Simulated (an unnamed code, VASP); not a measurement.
Two plane-wave programs on ScSbS3

```xyz
5
Lattice="4.6679 0.0000 0.0000 -2.3339 4.0425 0.0000 0.0000 0.0000 5.7627" Properties=species:S:1:pos:R:3 pbc="T T T"
Sc    0.0000    2.6950    2.8814
Sb    2.3339    1.3475    0.0000
S     0.0000    0.0000    4.3523
S     0.0000    0.0000    1.4104
S     2.3339    1.3475    2.8814
```

Change from the starting cell: species swapped into the GaNi3As type (P-6m2, No. 187).

Alike in both runs: task relaxation of cell and atoms; functional PBE; k mesh 6 × 6 × 4; occupations gaussian, width 0.1 eV; no spin polarisation.

|  | VASP | unnamed code |
| --- | --- | --- |
| version | VASP 6.6.1 | unnamed code |
| potentials or method | VASP PAW PBE potentials, release 64 (Sc_sv, Sb, S) | scalar-relativistic, plane waves, PAW |
| plane-wave cutoff (eV) | 600 | 420 |
| valence electrons in the cell | 34 | 44 |

```csv
,VASP,unnamed code,unnamed code less VASP
"gap on the k mesh at the Fermi level, each at its own relaxed structure (eV)",0.41,0.43,+0.019
relaxed volume (Å³/atom),23.26,23.37,+0.110
relaxed length of the cell vector where the two differ most in proportion (Å),7.905,7.943,+0.0382
```

VASP's potentials hold 34 valence electrons a cell and the unnamed code's 44, so a difference there can come from the potentials and not from the codes.

Neither program's run includes spin-orbit coupling.

Run times:

- unnamed code: 154 s of wall time on 1 thread of an Intel Xeon at 2.5 GHz (Skylake/Cascade Lake), started by `dft run input.yaml --threads 1 --pin off --max-ram 2560MiB --backend cpu --events-out ev --progress --plain --runs-dir out`.

Each run was timed once on a host shared with other jobs, which can slow it. The unnamed code's time covers its whole relaxation, of 12 steps. The unnamed code was a development build.
